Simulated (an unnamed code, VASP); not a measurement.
**Mg5Se in VASP and in the unnamed code**

File INCAR:

```
SYSTEM = Mg5Se
PREC = Accurate ; ENCUT = 600
EDIFF = 1E-6 ; ISMEAR = 0
SIGMA = 0.1 ; LREAL = .False.
LASPH = .True. ; NELM = 60
ALGO = Normal ; ISIF = 3
LWAVE = .False. ; LCHARG = .False.
GGA = PE ; IBRION = 2
NSW = 90 ; EDIFFG = -0.04
```

File KPOINTS:

```
regular mesh
0
Gamma
  4 4 4
  0 0 0
```

POSCAR

```
Mg5Se
1.0
    0.0000000000      3.7982900700      3.7982900700
    3.7982900700      0.0000000000      3.7982900700
    3.7982900700      3.7982900700      0.0000000000
Mg Se
5 1
Direct
    0.3750000000      0.3750000000      0.8750000000
    0.3750000000      0.8750000000      0.3750000000
    0.8750000000      0.3750000000      0.3750000000
    0.3750000000      0.3750000000      0.3750000000
    0.7500000000      0.7500000000      0.7500000000
    0.0000000000      0.0000000000      0.0000000000
```

Input for the unnamed code:

```yaml
crystal:
  lattice:
    - [0.0, 3.79829007, 3.79829007]
    - [3.79829007, 0.0, 3.79829007]
    - [3.79829007, 3.79829007, 0.0]
  atoms:
    - { symbol: Mg, position: [0.375, 0.375, 0.875] }
    - { symbol: Mg, position: [0.375, 0.875, 0.375] }
    - { symbol: Mg, position: [0.875, 0.375, 0.375] }
    - { symbol: Mg, position: [0.375, 0.375, 0.375] }
    - { symbol: Mg, position: [0.75, 0.75, 0.75] }
    - { symbol: Se, position: [0.0, 0.0, 0.0] }
basis:
  ecutwfc: 420
kpoints:
  mp_grid: { grid: [4, 4, 4] }
hamiltonian:
  xc: pbe
scf:
  occupations: { method: gaussian, width: 0.1 }
  lower_state_search: "off"
output:
  forces: true
  stress: true
  eigenvalues: true
relax:
  adjacent_minimum: "off"
  f_tol: 0.04
  max_steps: 70
  cell: { stress_tol: 0.4 }
```

Change from the starting cell: species swapped into the DyCu5 type (F-43m, No. 216).

Alike in both runs: task relaxation of cell and atoms; functional PBE; k mesh 4 × 4 × 4; occupations gaussian, width 0.1 eV; no spin polarisation.

|  | VASP | unnamed code |
| --- | --- | --- |
| version | VASP 6.6.1 | unnamed code |
| potentials or method | VASP PAW PBE potentials, release 64 (Mg, Se), cutoff 600 eV | scalar-relativistic, plane waves, PAW |
| valence electrons in the cell | 16 | 66 |

```tsv
	VASP	unnamed code	unnamed code less VASP
gap on the k mesh at the Fermi level, each at its own relaxed structure (eV)	none	none	-
relaxed volume (Å³/atom)	23.49	23.32	-0.170
relaxed cell length with the largest relative difference (Å)	5.841	5.827	-0.0141
```

A gap of «none» marks a metal or a gap that the smearing closes. VASP's potentials hold 16 valence electrons a cell and the unnamed code's 66, so a difference there can come from the potentials and not from the codes.

Noted on VASP's run: the volume moved by over 15 %.

Cost of the runs:

|  | VASP | unnamed code |
| --- | --- | --- |
| wall time | not given | 28 s |
| run on | 1 core | 1 thread |
| processor | Intel Xeon 8259CL | AMD EPYC (Zen 3) |
| launch command | `mpirun -np 1 vasp_std > vasp.out` | `dft run input.yaml --threads 1 --pin off --max-ram 2560MiB --backend cpu --events-out ev --progress --plain --runs-dir out` |

Each run was timed once on a shared host, so it is rough. The unnamed code's time covers its whole relaxation, of 5 steps. The unnamed code was a development build.
